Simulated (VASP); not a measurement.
# Al (P6_3/mmc) in VASP: single point with PBEsol+D3(BJ)

Aim: the single point of Al with PBEsol+D3(BJ).

Program: VASP 6.6.1. These are calculated values, not measurements. Logs are shortened: lines on timing, memory, paths and dates and some standing lists are left out, and cuts for length are marked.

### 1 The cell of the first run

It takes space group P6_3/mmc (No. 194, hexagonal). Conventional cell: a = 2.801 Å, b = 2.801 Å, c = 9.193 Å, α = 90.00°, β = 90.00°, γ = 120.00°. Al (site symmetry -3m) has 12 Al at 2.80 to 2.81 Å within 3.7 Å. Al (site symmetry -6m2) has 12 Al at 2.80 to 2.81 Å within 3.7 Å.

This isn't the form of Al at room conditions, which is fcc.

### 2 Single point, PBEsol+D3(BJ)

The input, POSCAR:

```
Al
1.0
    2.8011182722      0.0000000000      0.0000000000
   -1.4005591361      2.4258395828      0.0000000000
    0.0000000000      0.0000000000      9.1928282144
Al
4
Direct
    0.0000000000      0.0000000000      0.0000000000
    0.3333333333      0.6666666667      0.2500000000
    0.0000000000      0.0000000000      0.5000000000
    0.6666666667      0.3333333333      0.7500000000
```

The input, INCAR.step1:

```
SYSTEM = Al
PREC = Accurate
ENCUT = 520
EDIFF = 1E-6
ISMEAR = 0
SIGMA = 0.1
LREAL = .False.
LASPH = .True.
NELM = 100
ALGO = Normal
ISIF = 2
LWAVE = .False.
LCHARG = .True.
GGA = PS
IVDW = 12
NBANDS = 14
```

The input, KPOINTS.step1:

```
regular mesh
0
Gamma
  18 18 6
  0 0 0
```

The input, INCAR.step2:

```
SYSTEM = Al
PREC = Accurate
ENCUT = 520
EDIFF = 1E-6
ISMEAR = -5
SIGMA = 0.1
LREAL = .False.
LASPH = .True.
NELM = 100
ALGO = Normal
ISIF = 2
LWAVE = .False.
LCHARG = .False.
GGA = PS
IVDW = 12
LORBIT = 10
NEDOS = 2001
ICHARG = 11
```

The input, KPOINTS.step2:

```
regular mesh
0
Gamma
  27 27 9
  0 0 0
```

Potentials or basis: VASP PAW PBE potentials, release 64 (Al).

Started as:

```console
$ cat potpaw_PBE.64/Al/POTCAR > POTCAR
$ cp INCAR.step1 INCAR
$ cp KPOINTS.step1 KPOINTS
$ mpirun -np 1 vasp_std > vasp.out
$ cp INCAR.step2 INCAR
$ cp KPOINTS.step2 KPOINTS
$ mpirun -np 1 vasp_std > vasp.out
```

OUTCAR:

```text
SYSTEM = Al
   PREC = Accurate
   ENCUT = 520
   EDIFF = 1E-6
   ISMEAR = -5
   LREAL = .False.
   LASPH = .True.
   NELM = 100
   ISIF = 2
   GGA = PS
   IVDW = 12
   LORBIT = 10
   ICHARG = 11
 IVDW          = 12

 ion  position               nearest neighbor table
   1  0.000  0.000  0.000-   2 2.81   4 2.81   4 2.81   2 2.81   4 2.81   2 2.81
   2  0.333  0.667  0.250-   1 2.81   3 2.81   1 2.81   3 2.81   1 2.81   3 2.81
   3  0.000  0.000  0.500-   2 2.81   4 2.81   4 2.81   2 2.81   4 2.81   2 2.81
   4  0.667  0.333  0.750-   1 2.81   3 2.81   1 2.81   3 2.81   1 2.81   3 2.81

  LATTYP: Found a hexagonal cell.
 ALAT       =     2.8011182722
 C/A-ratio  =     3.2818422220

  Lattice vectors:

 A1 = (   2.8011182722,   0.0000000000,   0.0000000000)
 A2 = (  -1.4005591361,   2.4258395828,   0.0000000000)
 A3 = (   0.0000000000,   0.0000000000,   9.1928282144)

Analysis of symmetry for initial positions (statically):
=====================================================================
 Subroutine PRICEL returns:
 Original cell was already a primitive cell.

 Routine SETGRP: Setting up the symmetry group for a
 hexagonal supercell.

 Subroutine GETGRP returns: Found 24 space group operations
 (whereof 12 operations were pure point group operations)
 out of a pool of 24 trial point group operations.

The static configuration has the point symmetry D_3d.
 The point group associated with its full space group is D_6h.

Analysis of symmetry for dynamics (positions and initial velocities):
=====================================================================
 Subroutine PRICEL returns:
 Original cell was already a primitive cell.

 Routine SETGRP: Setting up the symmetry group for a
 hexagonal supercell.

 Subroutine GETGRP returns: Found 24 space group operations
 (whereof 12 operations were pure point group operations)
 out of a pool of 24 trial point group operations.

The dynamic configuration has the point symmetry D_3d.
 The point group associated with its full space group is D_6h.

 Subroutine INISYM returns: Found 24 space group operations
 (whereof 12 operations are pure point group operations),
 and found     1 'primitive' translations

----------------------------------------------------------------------------------------

                                     Primitive cell

  volume of cell :      62.4659

  direct lattice vectors                    reciprocal lattice vectors
     2.801118272  0.000000000  0.000000000     0.357000277  0.206114206  0.000000000
[... 114 lines left out ...]
  Fermi-wavevector in a.u.,A,eV,Ry     =   0.944614  1.785062 12.140418  0.892296
  Thomas-Fermi vector in A             =   2.072436
   LORBIT       =     10    0 simple, 1 ext, 2 COOP (PROOUT), +10 PAW based schemes
   GGA     = PS    functional components
   LHFCALC =     F    Hartree Fock is set to
   AEXX    =    0.0000 exact exchange contribution
   IVDW    =    12    specifies the selected vdW correction
   LEPSILON=     F    determine dielectric tensor
   LRPA    =     F    only Hartree local field effects (RPA)
 non-spin polarized calculation
 Fermi weights with tetrahedron method with Bloechl corrections
  energy-cutoff  :      520.00
  volume of cell :       62.47
 maximum number of plane-waves:      1701
 NGX is ok and might be reduce to    24

 number of electron      12.0000000 magnetization

 Free energy of the ion-electron system (eV)
  ---------------------------------------------------
  ext. energy  EPLUGINS =         0.00000000
  ---------------------------------------------------
  free energy    TOTEN  =       -16.28972745 eV

  energy without entropy =      -16.28972745  energy(sigma->0) =      -16.28972745

 E-fermi :   8.5376     XC(G=0): -10.4597

 val. band max:        8.6243763189   @ k =   0.2593   0.2593   0.0000
 cond. band min:       8.3904617946   @ k =   0.3333   0.3333   0.3333
 fundamental gap:     -0.2339145243
 Fermi energy:         8.5375628794

 k-point     1 :       0.0000    0.0000    0.0000
  band No.  band energies     occupation
      1      -2.9818      2.00000
      2      -1.2456      2.00000
      3      -1.2386      2.00000
      4       3.6931      2.00000
      5       4.0204      2.00000
      6      11.9841      0.00000
      7      11.9957      0.00000
      8      19.6923      0.00000
      9      19.7029      0.00000
     10      19.8100      0.00000
[... 287 lines left out ...]
 k-point    24 :       0.3704    0.0370    0.0000
  band No.  band energies     occupation
      1       0.7909      2.00000
      2       2.4745      2.00000
      3       2.4767      2.00000
      4       5.9833      2.00000
      5       7.1207      2.00000
      6       7.4861      2.00000
      7       7.9331      2.14753
      8       8.3086      1.55472
      9      12.4387      0.00000
     10      12.6732      0.00000

 [... further k-points ...]

------------------------ aborting loop because EDIFF is reached ----------------------------------------

 Edisp (eV)   -1.34298

 E8    (eV) :    -0.9044

  FORCE on cell =-STRESS in cart. coord.  units (eV):
  Direction    XX          YY          ZZ          XY          YZ          ZX
  --------------------------------------------------------------------------------------
  -------------------------------------------------------------------------------------
  Total      -0.00100    -0.00100    -0.08022     0.00000    -0.00000     0.00000
  in kB      -0.02571    -0.02571    -2.05744     0.00000    -0.00000     0.00000
  external pressure =       -0.70 kB  Pullay stress =        0.00 kB

 VOLUME and BASIS-vectors are now :
 -----------------------------------------------------------------------------
  energy-cutoff  :      520.00
  volume of cell :       62.47
      direct lattice vectors                 reciprocal lattice vectors
     2.801118272  0.000000000  0.000000000     0.357000277  0.206114206  0.000000000
    -1.400559136  2.425839583  0.000000000     0.000000000  0.412228412  0.000000000
     0.000000000  0.000000000  9.192828214     0.000000000  0.000000000  0.108780451

 POSITION                                       TOTAL-FORCE (eV/Angst)
 -----------------------------------------------------------------------------------
      0.00000      0.00000      0.00000        -0.000000      0.000000     -0.000000
     -0.00000      1.61723      2.29821         0.000000     -0.000000     -0.000000
      0.00000      0.00000      4.59641         0.000000      0.000000     -0.000000
      1.40056      0.80861      6.89462        -0.000000      0.000000      0.000000
 -----------------------------------------------------------------------------------
    total drift:                               -0.000000      0.000000      0.000000

  FREE ENERGIE OF THE ION-ELECTRON SYSTEM (eV)
  ---------------------------------------------------
  free  energy   TOTEN  =       -17.6327070856 eV

  energy  without entropy=      -17.6327070856  energy(sigma->0) =      -17.63270709

 total charge

# of ion       s       p       d       tot
------------------------------------------
    1        0.432   0.353   0.000   0.786
    2        0.427   0.363   0.000   0.790
    3        0.432   0.353   0.000   0.786
    4        0.427   0.363   0.000   0.790
--------------------------------------------------
tot          1.719   1.432   0.000   3.151
```

OSZICAR.step1:

```text
N       E                     dE             d eps       ncg     rms          rms(c)
DAV:   1     0.496880314171E+01    0.49688E+01   -0.41794E+03  4144   0.661E+02
DAV:   2    -0.157464639432E+02   -0.20715E+02   -0.19160E+02  5428   0.907E+01
DAV:   3    -0.164102103312E+02   -0.66375E+00   -0.65700E+00  5442   0.131E+01
DAV:   4    -0.164145745397E+02   -0.43642E-02   -0.43632E-02  4996   0.132E+00
DAV:   5    -0.164146230158E+02   -0.48476E-04   -0.48477E-04  5496   0.144E-01    0.297E+00
DAV:   6    -0.163427276973E+02    0.71895E-01   -0.74891E-03  4726   0.432E-01    0.169E+00
DAV:   7    -0.162951962257E+02    0.47531E-01   -0.17031E-02  4654   0.628E-01    0.258E-01
DAV:   8    -0.162944682404E+02    0.72799E-03   -0.41430E-04  5750   0.104E-01    0.457E-02
DAV:   9    -0.162944500212E+02    0.18219E-04   -0.26112E-05  5110   0.238E-02    0.116E-02
DAV:  10    -0.162944498663E+02    0.15489E-06   -0.71305E-07  3780   0.551E-03
   1 F= -.17637430E+02 E0= -.17633575E+02  d E =-.770831E-02
```

Run time: 76 s. Hardware: 1 thread of Intel Xeon 6975P-C (Granite Rapids), shared host; peak memory 0.33 GiB.

Results:

```
Valence electrons inside the program's atomic spheres : Al 0.79
Dispersion energy per atom                            : -0.336 eV
```

Levels at points of the mesh, in eV from the Fermi level:
```csv
k point,band 4,band 5,band 6,band 7,band 8,band 9
"(0.00, 0.00, 0.00)",-4.84,-4.52,3.45,3.46,11.15,11.17
```

Caveat: the PAW data sets were made with another functional, which shifts forces and pressure a little.
